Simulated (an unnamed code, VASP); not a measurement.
## One calculation of SiNi, two programs

The input INCAR:

```
SYSTEM = SiNi
PREC     = Accurate       ! precision mode
ENCUT    = 600            ! plane-wave cutoff, eV
EDIFF    = 1E-6           ! SCF threshold, eV
ISMEAR   = 1              ! smearing method
SIGMA    = 0.1            ! smearing width, eV
LREAL    = .False.        ! projectors in reciprocal space
LASPH    = .True.         ! aspherical terms in the spheres
NELM     = 120            ! most SCF steps
ALGO     = Normal         ! electronic algorithm
ISIF     = 2              ! what is computed and relaxed
LWAVE    = .False.        ! write WAVECAR
LCHARG   = .True.         ! write CHGCAR
GGA      = PE             ! functional
LELF     = .True.         ! ELF
LVHAR    = .True.       
NBANDS   = 70             ! bands
GGA_COMPAT= .False.
```

The input KPOINTS:

```
regular mesh
0
Gamma
  4 4 4
  0 0 0
```

File POSCAR:

```
SiNi
1.0
    0.0000000000      3.3970617458      5.5985038682
    5.1384089322      0.0000000000      5.5985038682
    5.1384089322      3.3970617458      0.0000000000
Si Ni
8 8
Direct
    0.2574661386      0.3283717858      0.4925338614
    0.7574661386      0.8283717858      0.9925338614
    0.2425338614      0.1716282142      0.0074661386
    0.7425338614      0.6716282142      0.5074661386
    0.1716282142      0.7425338614      0.5783717858
    0.6716282142      0.2425338614      0.0783717858
    0.3283717858      0.7574661386      0.9216282142
    0.8283717858      0.2574661386      0.4216282142
    0.2150833354      0.4734900663      0.0349166646
    0.7150833354      0.9734900663      0.5349166646
    0.2849166646      0.0265099337      0.4650833354
    0.7849166646      0.5265099337      0.9650833354
    0.0265099337      0.7849166646      0.2234900663
    0.5265099337      0.2849166646      0.7234900663
    0.4734900663      0.7150833354      0.2765099337
    0.9734900663      0.2150833354      0.7765099337
```

Input for the unnamed code:

```yaml
crystal:
  lattice:
    - [0.0, 3.3970617458, 5.5985038682]
    - [5.1384089322, 0.0, 5.5985038682]
    - [5.1384089322, 3.3970617458, 0.0]
  atoms:
    - { symbol: Si, position: [0.2574661386, 0.3283717858, 0.4925338614] }
    - { symbol: Si, position: [0.7574661386, 0.8283717858, 0.9925338614] }
    - { symbol: Si, position: [0.2425338614, 0.1716282142, 0.0074661386] }
    - { symbol: Si, position: [0.7425338614, 0.6716282142, 0.5074661386] }
    - { symbol: Si, position: [0.1716282142, 0.7425338614, 0.5783717858] }
    - { symbol: Si, position: [0.6716282142, 0.2425338614, 0.0783717858] }
    - { symbol: Si, position: [0.3283717858, 0.7574661386, 0.9216282142] }
    - { symbol: Si, position: [0.8283717858, 0.2574661386, 0.4216282142] }
    - { symbol: Ni, position: [0.2150833354, 0.4734900663, 0.0349166646] }
    - { symbol: Ni, position: [0.7150833354, 0.9734900663, 0.5349166646] }
    - { symbol: Ni, position: [0.2849166646, 0.0265099337, 0.4650833354] }
    - { symbol: Ni, position: [0.7849166646, 0.5265099337, 0.9650833354] }
    - { symbol: Ni, position: [0.0265099337, 0.7849166646, 0.2234900663] }
    - { symbol: Ni, position: [0.5265099337, 0.2849166646, 0.7234900663] }
    - { symbol: Ni, position: [0.4734900663, 0.7150833354, 0.2765099337] }
    - { symbol: Ni, position: [0.9734900663, 0.2150833354, 0.7765099337] }
basis:
  ecutwfc: 420
  xc_grid: 2
hamiltonian:
  xc: pbe
  pseudopotentials: { kind: paw, paw: { folder: soft_1 } }
kpoints:
  mp_grid: { grid: [4, 4, 4] }
scf:
  occupations: { method: methfessel_paxton, width: 0.1 }
  max_iter: 120
output:
  forces: true
```

Alike in both runs: task single point; functional PBE; k mesh 4 × 4 × 4; occupations methfessel-paxton of order 1, width 0.1 eV; no spin polarisation.

|  | VASP | unnamed code |
| --- | --- | --- |
| version | VASP 6.6.1 | unnamed code |
| potentials or method | VASP PAW PBE potentials, release 64 (Si, Ni) | plane-wave PAW DFT |
| plane-wave cutoff (eV) | 600 | 420 |
| valence electrons in the cell | 112 | 176 |

The unnamed code gave:

* rms of the force components (eV/Å): 0.006

Q: Estimate VASP's values.

A: rms of the force components (eV/Å): 0.008.

Atom by atom the forces differ by 0.005 eV/Å (rms over components). VASP's potentials hold 112 valence electrons a cell and the unnamed code's 176, so a difference there can come from the potentials and not from the codes.

Time and hardware:

|  | unnamed code | VASP |
| --- | --- | --- |
| wall time | 7 s | not given |
| run on | 2 threads | 1 core |
| processor | AMD EPYC 7R13 (Zen 3) | virtual AMD Turin |
| GPUs | 1 NVIDIA H100 GPU | none |
| launch command | not recorded | `mpirun -np 1 vasp_std > vasp.out` |

Each time is that of a single run on a host shared with other jobs, which can slow it. A time includes anything else that the run computed. The unnamed code was a development build. These times show the scale of the cost.
